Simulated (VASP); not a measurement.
A run of VASP 6.6.1 is set up as follows.

Contents of INCAR:

```
  ALGO = Normal
  EDIFF = 1E-6
  ENCUT = 500
  GGA = PS
  GGA_COMPAT = False
  ISIF = 2
  ISMEAR = 0
  IVDW = 12
  LASPH = True
  LCHARG = False
  LREAL = False
  LWAVE = False
  NBANDS = 8
  NELM = 120
  PREC = Accurate
  SIGMA = 0.1
```

Contents of KPOINTS:

```
k-points
0
Gamma
  24 24 24
```

File POSCAR:

```
P
1.0
   -1.1602237706      1.1602237706      1.1602237706
    1.1602237706     -1.1602237706      1.1602237706
    1.1602237706      1.1602237706     -1.1602237706
P
1
Direct
    0.0000000000      0.0000000000      0.0000000000
```

Potentials or basis: VASP PAW PBE potentials, release 64 (P).

Launch:

```sh
$ cat potpaw_PBE.64/P/POTCAR > POTCAR
$ mpirun -np 1 vasp_std > vasp.out
```

Question: What does it give for the pressure?

Answer: 397.4 GPa.

Question: Predict the band gap on the k mesh.

Answer: Zero (an odd number of electrons rules out a gap without spin polarisation).

Question: What does it give for the dispersion energy per atom?

Answer: -0.920 eV.

Caveat: the cell stands under pressure; the PAW data sets were made with another functional, which shifts forces and pressure a little; an odd number of electrons without spin polarisation forces a metal; a magnetic or distorted state may lie lower.

Time and hardware: the PBEsol+D3(BJ) single point behind this took 5.4 s on one MPI rank of Intel Xeon 8481C. The host was shared with other jobs, which can slow a run.
